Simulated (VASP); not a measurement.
# Cu (Cmcm) in VASP: a series of runs

Cu is run at these levels: PBEsol; tasks: single point.

All numbers are computed with VASP 6.6.1; they aren't measurements. Logs are shortened: lines on timing, memory, paths and dates and some standing lists are left out, and cuts for length are marked.

## (1) The cell of the first run

Symmetry: Cmcm, No. 63, orthorhombic system. The conventional cell has a = 2.382 Å, b = 4.389 Å, c = 4.113 Å, α = 90.00°, β = 90.00°, γ = 90.00°. Within 3.1 Å of Cu (site symmetry m2m) lie 12 Cu at 2.38 to 2.52 Å.

## (2) Single point, PBEsol (strain -0.0600 x Voigt [1, 0, 0, 0, 0, 0])

INCAR reads:

```
ALGO = Fast
EDIFF = 1E-7
ENCUT = 520
GGA = PS
ISIF = 2
ISMEAR = 0
LASPH = True
LCHARG = True
LELF = True
LREAL = False
LVHAR = True
LWAVE = False
NBANDS = 18
NELM = 60
PREC = Accurate
SIGMA = 0.15
```

KPOINTS reads:

```
k-points
0
Gamma
  24 24 12
```

POSCAR reads:

```
Cu
1.0
    2.3820508696      0.0000000000      0.0000000000
   -1.1910254348      2.1945920917      0.0000000000
    0.0000000000      0.0000000000      4.1125710000
Cu
2
Direct
    0.3333333333      0.6666666667      0.2500000000
    0.6666666667      0.3333333333      0.7500000000
```

Potentials or basis: VASP PAW PBE potentials, release 64 (Cu).

Command:

```
$ cat potpaw_PBE.64/Cu/POTCAR > POTCAR
$ mpirun -np 1 vasp_std > vasp.out
```

OUTCAR:

```text
EDIFF = 1E-7
   ENCUT = 520
   GGA = PS
   ISIF = 2
   ISMEAR = 0
   LASPH = True
   LREAL = False
   NELM = 60
   PREC = Accurate

 ion  position               nearest neighbor table
   1  0.333  0.667  0.250-   2 2.49   2 2.49   2 2.49   2 2.49   2 2.52   2 2.52
   2  0.667  0.333  0.750-   1 2.49   1 2.49   1 2.49   1 2.49   1 2.52   1 2.52

  LATTYP: Found a base centered orthorhombic cell.
 ALAT       =     2.3820508696
 B/A-ratio  =     1.8426072421
 C/A-ratio  =     1.7264832806

  Lattice vectors:

 A1 = (   1.1910254348,  -2.1945920917,   0.0000000000)
 A2 = (   1.1910254348,   2.1945920917,   0.0000000000)
 A3 = (   0.0000000000,   0.0000000000,   4.1125710000)

Analysis of symmetry for initial positions (statically):
=====================================================================
 Subroutine PRICEL returns:
 Original cell was already a primitive cell.

 Routine SETGRP: Setting up the symmetry group for a
 base centered orthorhombic supercell.

 Subroutine GETGRP returns: Found  8 space group operations
 (whereof  4 operations were pure point group operations)
 out of a pool of  8 trial point group operations.

The static configuration has the point symmetry C_2h.
 The point group associated with its full space group is D_2h.

Analysis of symmetry for dynamics (positions and initial velocities):
=====================================================================
 Subroutine PRICEL returns:
 Original cell was already a primitive cell.

 Routine SETGRP: Setting up the symmetry group for a
 base centered orthorhombic supercell.

 Subroutine GETGRP returns: Found  8 space group operations
 (whereof  4 operations were pure point group operations)
 out of a pool of  8 trial point group operations.

The dynamic configuration has the point symmetry C_2h.
 The point group associated with its full space group is D_2h.

 Subroutine INISYM returns: Found  8 space group operations
 (whereof  4 operations are pure point group operations),
 and found     1 'primitive' translations

----------------------------------------------------------------------------------------

                                     Primitive cell

  volume of cell :      21.4990

  direct lattice vectors                    reciprocal lattice vectors
     2.382050870  0.000000000  0.000000000     0.419806316  0.227832772  0.000000000
    -1.191025435  2.194592092  0.000000000     0.000000000  0.455665544  0.000000000
     0.000000000  0.000000000  4.112571000     0.000000000  0.000000000  0.243156896

  length of vectors
     2.382050870  2.496953351  4.112571000     0.477645386  0.455665544  0.243156896

  position of ions in fractional coordinates (direct lattice)
     0.333333333  0.666666667  0.250000000
     0.666666667  0.333333333  0.750000000

  ion indices of the primitive-cell ions
   primitive index   ion index
                 1           1
                 2           2

----------------------------------------------------------------------------------------

 KPOINTS: k-points

Automatic generation of k-mesh.
 Grid dimensions read from file:
 generate k-points for:   24   24   12

 Generating k-lattice:

  Cartesian coordinates                     Fractional coordinates (reciprocal lattice)
     0.017491930  0.009493032  0.000000000     0.041666667 -0.000000000  0.000000000
     0.000000000  0.018986064  0.000000000     0.000000000  0.041666667  0.000000000
     0.000000000  0.000000000  0.020263075     0.000000000  0.000000000  0.083333333

  Length of vectors
     0.019901891  0.018986064  0.020263075

  Shift w.r.t. Gamma in fractional coordinates (k-lattice)
     0.000000000  0.000000000  0.000000000

 Subroutine IBZKPT returns following result:
 ===========================================

 Found   1099 irreducible k-points:

 Following reciprocal coordinates:
            Coordinates               Weight
  0.000000  0.000000  0.000000      1.000000
  0.041667 -0.000000  0.000000      4.000000
  0.083333  0.000000  0.000000      4.000000
  0.125000  0.000000  0.000000      4.000000
  0.166667  0.000000  0.000000      4.000000
  0.208333  0.000000  0.000000      4.000000
[... 16 lines left out ...]
  0.375000  0.041667  0.000000      4.000000
  0.416667  0.041667  0.000000      4.000000
 [... further k-points ...]
   k-points           NKPTS =   1099   k-points in BZ     NKDIM =   1099   number of bands    NBANDS=     18
   number of dos      NEDOS =    301   number of ions     NIONS =      2
   total plane-waves  NPLWV =  11520
   dimension x,y,z NGX =    18 NGY =   20 NGZ =   32
   dimension x,y,z NGXF=    36 NGYF=   40 NGZF=   64
   ions per type =               2
   NGX,Y,Z   is equivalent  to a cutoff of  12.56, 13.32, 12.94 a.u.
   NGXF,Y,Z  is equivalent  to a cutoff of  25.12, 26.63, 25.87 a.u.
 SYSTEM =  unknown system
   PREC   = accura    normal or accurate (medium, high low for compatibility)
   ISTART =      0    job   : 0-new  1-cont  2-samecut
   ICHARG =      2    charge: 1-file 2-atom 10-const
   ISPIN  =      1    spin polarized calculation?
   LNONCOLLINEAR =      F non collinear calculations
   LSORBIT =      F    spin-orbit coupling
   LASPH  =      T    aspherical Exc in radial PAW
   ENCUT  =  520.0 eV  38.22 Ry    6.18 a.u.   4.43  4.64  7.65*2*pi/ulx,y,z
   NELM   =     60;   NELMIN=  2; NELMDL= -5     # of ELM steps
   EDIFF  = 0.1E-06   stopping-criterion for ELM
   LREAL  =      F    real-space projection
   EDIFFG = 0.1E-05   stopping-criterion for IOM
   NSW    =      0    number of steps for IOM
   IBRION =     -1    ionic relax: 0-MD 1-quasi-New 2-CG
   NFREE  =      0    steps in history (QN), initial steepest desc. (CG)
   ISIF   =      2    stress and relaxation
   ISYM   =      2    0-nonsym 1-usesym 2-fastsym
   POTIM  = 0.5000    time-step for ionic-motion
   TEBEG  =    0.0;   TEEND  =   0.0 temperature during run
   PSTRESS=    0.0 pullay stress
   NELECT =      22.0000    total number of electrons
   NUPDOWN=      -1.0000    fix difference up-down
   EMIN   =  10.00;   EMAX   =-10.00  energy-range for DOS
   EFERMI =   0.00;   METHOD = LEGACY
   ISMEAR =     0;   SIGMA  =   0.15  broadening in eV -4-tet -1-fermi 0-gaus
   EFERMI_NEDOS =   21; number of points for ismear=-14 and -15
   IALGO  =     68    algorithm
   IMIX   =      4    mixing-type and parameters
     AMIX     =   0.40;   BMIX     =  1.00
     AMIX_MAG =   1.60;   BMIX_MAG =  1.00
  volume/ion in A,a.u.               =      10.75        72.54
  Fermi-wavevector in a.u.,A,eV,Ry     =   1.649718  3.117514 37.029189  2.721569
  Thomas-Fermi vector in A             =   2.738790
   LORBIT       =      0    0 simple, 1 ext, 2 COOP (PROOUT), +10 PAW based schemes
   GGA     = PS    functional components
   LHFCALC =     F    Hartree Fock is set to
   AEXX    =    0.0000 exact exchange contribution
   IVDW    =     0    specifies the selected vdW correction
   LEPSILON=     F    determine dielectric tensor
   LRPA    =     F    only Hartree local field effects (RPA)
 non-spin polarized calculation
 RMM-DIIS sequential band-by-band and
 Gauss-broadening in eV      SIGMA  =   0.15
  energy-cutoff  :      520.00
  volume of cell :       21.50
 maximum number of plane-waves:       604
 NGX is ok and might be reduce to    18

 number of electron      21.9999988 magnetization

 Free energy of the ion-electron system (eV)
  ---------------------------------------------------
  ext. energy  EPLUGINS =         0.00000000
  ---------------------------------------------------
  free energy    TOTEN  =        -8.53495018 eV

  energy without entropy =       -8.52849755  energy(sigma->0) =       -8.53172387

 E-fermi :   8.6321     XC(G=0): -13.4651

 val. band max:        8.6284402587   @ k =   0.5000   0.0417   0.3333
 cond. band min:       8.6326953316   @ k =   0.0833   0.4583   0.1667
 fundamental gap:      0.0042550729
 Fermi energy:         8.6321027117

 k-point     1 :       0.0000    0.0000    0.0000
  band No.  band energies     occupation
      1      -1.5088      2.00000
      2       2.9054      2.00000
      3       5.0803      2.00000
      4       5.1513      2.00000
      5       5.3550      2.00000
      6       5.6123      2.00000
[... 10 lines left out ...]
     17      32.7942      0.00000
     18      33.4086      0.00000

 k-point     2 :       0.0417   -0.0000    0.0000
  band No.  band energies     occupation
      1      -1.4452      2.00000
      2       2.9461      2.00000
      3       5.0808      2.00000
      4       5.1764      2.00000
      5       5.3676      2.00000
      6       5.6095      2.00000
[... 10 lines left out ...]
     17      32.8580      0.00000
     18      32.9298      0.00000

 k-point     3 :       0.0833    0.0000    0.0000
  band No.  band energies     occupation
      1      -1.2556      2.00000
      2       3.0643      2.00000
      3       5.0707      2.00000
      4       5.2512      2.00000
      5       5.4011      2.00000
      6       5.6102      2.00000
[... 10 lines left out ...]
     17      33.0319      0.00000
     18      33.5710      0.00000

 k-point     4 :       0.1250    0.0000    0.0000
  band No.  band energies     occupation
      1      -0.9436      2.00000
      2       3.2470      2.00000
      3       5.0283      2.00000
      4       5.3708      2.00000
      5       5.4045      2.00000
      6       5.4330      2.00000
[... 375 lines left out ...]
      4       4.9039      2.00000
      5       5.3533      2.00000
      6       5.4661      2.00000
[... 10 lines left out ...]
     17      24.8855      0.00000
     18      29.9235      0.00000

 k-point    23 :       0.3750    0.0417    0.0000
  band No.  band energies     occupation
      1       2.8093      2.00000
      2       3.6977      2.00000
      3       3.8765      2.00000
      4       5.0455      2.00000
      5       5.2766      2.00000
      6       5.4344      2.00000
[... 10 lines left out ...]
     17      23.3212      0.00000
     18      29.5850      0.00000

 k-point    24 :       0.4167    0.0417    0.0000
  band No.  band energies     occupation
      1       3.1486      2.00000
      2       3.6124      2.00000
      3       3.8011      2.00000
      4       5.2120      2.00000
      5       5.2215      2.00000
      6       5.4097      2.00000
[... 10 lines left out ...]
     17      22.0746      0.00000
     18      29.7479      0.00000

 [... further k-points ...]

------------------------ aborting loop because EDIFF is reached ----------------------------------------

  FORCE on cell =-STRESS in cart. coord.  units (eV):
  Direction    XX          YY          ZZ          XY          YZ          ZX
  --------------------------------------------------------------------------------------
  -------------------------------------------------------------------------------------
  Total        2.5708665      0.9365697      1.0349129      0.0000000      0.0000000      0.0000000
  in kB      191.5895666     69.7963025     77.1251664      0.0000000      0.0000000      0.0000000
  external PRESSURE =     112.8370118 kB  Pullay stress =       0.0000000 kB

 VOLUME and BASIS-vectors are now :
 -----------------------------------------------------------------------------
  energy-cutoff  :      520.00
  volume of cell :       21.50
      direct lattice vectors                 reciprocal lattice vectors
     2.382050870  0.000000000  0.000000000     0.419806316  0.227832772  0.000000000
    -1.191025435  2.194592092  0.000000000     0.000000000  0.455665544  0.000000000
     0.000000000  0.000000000  4.112571000     0.000000000  0.000000000  0.243156896

 POSITION                                       TOTAL-FORCE (eV/Angst)
 -----------------------------------------------------------------------------------
     -0.00000      1.46306      1.02814         0.000000      0.124156      0.000000
      1.19103      0.73153      3.08443         0.000000     -0.124156     -0.000000
 -----------------------------------------------------------------------------------
    total drift:                                0.000000     -0.000000      0.000000

  FREE ENERGIE OF THE ION-ELECTRON SYSTEM (eV)
  ---------------------------------------------------
  free  energy   TOTEN  =        -8.5349501828 eV

  energy  without entropy=       -8.5284975535  energy(sigma->0) =       -8.53172387
```

Run time: 7.6 min. Hardware: 1 thread of Intel Xeon 6975P-C (Granite Rapids), shared host; peak memory 0.43 GiB.

What came out:

- Free energy: -8.5350 eV
- Pressure: 11.3 GPa
- Largest force: 0.124 eV/Å
- Band gap on the k mesh: zero (bands 11 and 12 overlap by 6.38 eV)

Forces on the atoms (eV/Å):
```
Cu   0.000  0.124  0.000
Cu   0.000 -0.124  0.000
```

Stress tensor (GPa, compression positive):
```
19.16  0.00  0.00
 0.00  6.98  0.00
 0.00  0.00  7.71
```

Levels at points of the mesh, in eV from the Fermi level:
```
           k point  band 9  band 10  band 11  band 12  band 13  band 14
(0.00, 0.00, 0.00)   -2.58    -1.89    -1.80    -1.57     3.87    21.29
(0.50, 0.00, 0.00)   -1.68    -1.59     0.18     2.06     8.34     8.75
(0.00, 0.50, 0.00)   -1.67    -1.63    -0.23     1.40     7.51     7.95
(0.00, 0.00, 0.50)   -2.15    -2.15    -2.04    -2.04    12.56    12.56
(0.50, 0.00, 0.50)   -1.61    -1.61     0.59     0.59     5.73     5.73
(0.00, 0.50, 0.50)   -1.67    -1.67     0.00     0.00     4.82     4.82
```

Caveat: the cell differs from its parent crystal (strain -0.0600 x Voigt [1, 0, 0, 0, 0, 0]); the stress differs along the axes, from 7 to 19 GPa; the PAW data sets were made with another functional, which shifts forces and pressure a little.

## (3) Single point, PBEsol (strain -0.0450 x Voigt [1, 0, 0, 0, 0, 0])

INCAR reads:

```
PREC = Accurate
ENCUT = 520
EDIFF = 1E-6
ISMEAR = 0
SIGMA = 0.15
LREAL = F
LASPH = T
NELM = 80
ALGO = Fast
ISIF = 2
LWAVE = F
LCHARG = F
GGA = PS
NBANDS = 18
```

KPOINTS reads:

```
Automatic mesh
0
Gamma
  24 24 12
```

POSCAR reads:

```
Cu
1.0
    2.4200623197      0.0000000000      0.0000000000
   -1.2100311598      2.1945920917      0.0000000000
    0.0000000000      0.0000000000      4.1125710000
Cu
2
Direct
    0.3333333333      0.6666666667      0.2500000000
    0.6666666667      0.3333333333      0.7500000000
```

Potentials or basis: VASP PAW PBE potentials, release 64 (Cu).

Command:

```
$ cat potpaw_PBE.64/Cu/POTCAR > POTCAR
$ mpirun -np 1 vasp_std > vasp.out
```

Run time: 5.8 min. Hardware: 1 thread of Intel Xeon 6975P-C (Granite Rapids), shared host; peak memory 0.43 GiB.

Results (log left out):

| Item | Value |
| --- | --- |
| Free energy | -8.5691 eV |
| Pressure | 7.5 GPa |
| Largest force | 0.094 eV/Å |
| Band gap on the k mesh | zero (bands 11 and 12 overlap by 6.31 eV) |

Forces on the atoms (eV/Å):
```
Cu   0.000  0.094  0.000
Cu   0.000 -0.094  0.000
```

Stress tensor (GPa, compression positive):
```
12.58  0.00  0.00
 0.00  4.47  0.00
 0.00  0.00  5.49
```

Levels at points of the mesh, in eV from the Fermi level:
| k point | band 8 | band 9 | band 10 | band 11 | band 12 | band 13 | band 14 | band 15 |
| --- | --- | --- | --- | --- | --- | --- | --- | --- |
| (0.00, 0.00, 0.00) | -2.64 | -2.56 | -1.84 | -1.78 | -1.43 | 3.91 | 21.42 | 23.42 |
| (0.50, 0.00, 0.00) | -1.69 | -1.67 | -1.57 | 0.13 | 1.94 | 8.23 | 8.64 | 11.24 |
| (0.00, 0.50, 0.00) | -1.71 | -1.64 | -1.61 | -0.17 | 1.46 | 7.63 | 8.06 | 10.73 |
| (0.00, 0.00, 0.50) | -3.07 | -2.10 | -2.10 | -2.02 | -2.02 | 12.65 | 12.65 | 22.47 |
| (0.50, 0.00, 0.50) | -2.01 | -1.60 | -1.60 | 0.56 | 0.56 | 5.54 | 5.54 | 16.54 |
| (0.00, 0.50, 0.50) | -2.07 | -1.64 | -1.64 | 0.12 | 0.12 | 4.87 | 4.87 | 17.65 |

Caveat: the cell differs from its parent crystal (strain -0.0450 x Voigt [1, 0, 0, 0, 0, 0]); the stress differs along the axes, from 4 to 13 GPa; the PAW data sets were made with another functional, which shifts forces and pressure a little.

[end of part 1 of 2]
